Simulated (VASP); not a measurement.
The system is ZnSe3.

```
Zn Se
1.0
     2.64967   -5.11178    0.00000
     2.64967    5.11178    0.00000
     0.00000    0.00000    3.72632
Zn Se
1 3
Cartesian
  2.6497 0.0000 1.8632
  2.6497 2.5291 1.8632
  2.6497 -2.5291 1.8632
  0.0000 0.0000 1.8632
```

The cell was generated, and may not be a known phase.

| Quantity | Value |
| --- | --- |
| Program | VASP 6.6.1 |
| Task | relaxation of cell and atoms |
| Functional | PBE |
| Potentials or basis | VASP PAW PBE potentials, release 64 (Zn, Se) |
| Cutoff | 500 eV |
| k mesh | 10 × 10 × 12 |
| Occupations | gaussian, width 0.1 eV |
| Spin | no spin polarisation |

At the start: pressure 0.1 GPa; volume 25.24 Å³/atom.

Where does the relaxation end?

Over 11 steps the energy falls by 5.7 meV/atom and the volume is 25.10 Å³/atom (-0.5 %); space group Cmmm (No. 65, to 0.1 Å) before and after.

Step by step:
| step | energy change (eV) | largest force (eV/Å) | pressure (GPa) | volume (Å³) |
| --- | --- | --- | --- | --- |
| 1 | 0.0000 | 0.1511 | 0.12 | 100.94 |
| 2 | -0.0185 | 0.0597 | -0.45 | 101.21 |
| 3 | -0.0196 | 0.0336 | -0.58 | 101.28 |
| 4 | -0.0220 | 0.0395 | 0.25 | 99.93 |
| 5 | -0.0223 | 0.0367 | 0.02 | 100.29 |
| 6 | -0.0223 | 0.0367 | 0.00 | 100.31 |
| 7 | -0.0225 | 0.0262 | 0.01 | 100.32 |
| 8 | -0.0226 | 0.0081 | 0.03 | 100.33 |
| 9 | -0.0226 | 0.0013 | -0.02 | 100.42 |
| 10 | -0.0226 | 0.0017 | -0.03 | 100.43 |
| 11 | -0.0226 | 0.0028 | 0.02 | 100.39 |

Final structure:
```
Zn Se
1.0
     2.59855   -5.20399    0.00000
     2.59855    5.20399    0.00000
     0.00000    0.00000    3.71193
Zn Se
1 3
Direct
  0.50000 0.50000 0.50000
  0.25442 0.74558 0.50000
  0.74558 0.25442 0.50000
  0.00000 0.00000 0.50000
```

Time and hardware: the PBE cell relaxation behind this (4 atoms in its input) needed 31 min on one MPI rank of Intel Xeon Platinum 8488C (Sapphire Rapids). Command: `mpirun -np 1 vasp_std > vasp.out`. The host was shared with other jobs.
